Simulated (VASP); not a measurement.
A run of VASP 6.6.1 is set up as follows.

Contents of INCAR:

```
PREC = Accurate
ENCUT = 400
EDIFF = 1E-6
ISMEAR = 0
SIGMA = 0.02
LREAL = F
LASPH = T
NELM = 120
ALGO = Normal
ISIF = 2
LWAVE = F
LCHARG = F
LDIPOL = T
IDIPOL = 3
DIPOL = 0.5 0.5 0.500
GGA = PE
IVDW = 12
NBANDS = 20
GGA_COMPAT = F
NELMDL = -8
```

Contents of KPOINTS:

```
regular mesh
0
Gamma
  9 9 1
```

File POSCAR:

```
Te2W
1.0
    3.5680000000      0.0000000000      0.0000000000
   -1.7840000000      3.0899786407      0.0000000000
    0.0000000000      0.0000000000     32.0000000000
W Te
1 2
Direct
    0.0000000000      0.0000000000      0.5000000000
    0.3333333333      0.6666666667      0.5570000000
    0.3333333333      0.6666666667      0.4430000000
```

Potentials or basis: VASP PAW PBE potentials, release 64 (W_sv, Te).

Launch:

```console
$ cat potpaw_PBE.64/W_sv/POTCAR potpaw_PBE.64/Te/POTCAR > POTCAR
$ mpirun -np 1 vasp_std > vasp.out
```

What does it give for the band gap on the k mesh?

1.05 eV.

What does it give for the dispersion energy per atom?

-0.376 eV.

Estimate the largest force.

0.308 eV/Å.

Forces on the atoms (eV/Å):
```
W    0.000  0.000  0.000
Te   0.000  0.000 -0.308
Te   0.000  0.000  0.308
```

Caveat: spin-orbit coupling is left out, which moves the levels of the heavy elements.

Run time: the PBE+D3(BJ) single point behind this (3 atoms in its input) took 2.7 min of wall time on one MPI rank of AMD EPYC (Zen 3). The host was shared with other jobs, which can slow a run.
